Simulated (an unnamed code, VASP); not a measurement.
One calculation of Pt, two programs

```
Pt
1.0
    -1.55148    1.55148    1.55148
     1.55148   -1.55148    1.55148
     1.55148    1.55148   -1.55148
Pt
1
Cartesian
  0.0000 0.0000 0.0000
```

Alike in both runs: task single point; functional LDA; k mesh 16 × 16 × 16; occupations fermi-dirac, width 0.1 eV; no spin polarisation.

```csv
,VASP,unnamed code
version,VASP 6.6.1,unnamed code
potentials or method,"VASP PAW LDA potentials, release 64 (Pt), cutoff 520 eV","plane waves (420 eV) with PAW, scalar-relativistic"
valence electrons in the cell,10,18
```

```csv
,VASP,unnamed code,unnamed code less VASP
pressure (GPa),0.8,0.0,-0.73
```

LDA's correlation is that of Perdew and Zunger in VASP and of Perdew and Wang (1992) in the unnamed code. VASP's potentials hold 10 valence electrons a cell and the unnamed code's 18, so a difference there can come from the potentials and not from the codes.

Spin-orbit coupling is off throughout.

Time and hardware:

|  | VASP | unnamed code |
| --- | --- | --- |
| wall time | not given | 0.75 s |
| run on | 1 core | 2 threads |
| processor | Intel Xeon 6975P-C (Granite Rapids) | Arm Neoverse V2 |
| launch command | `mpirun -np 1 vasp_std > vasp.out` | not recorded |

Each time is that of a single run on a shared host, so it is rough. A run may also have computed things that aren't shown. The unnamed code was a development build. These times show the scale of the cost.
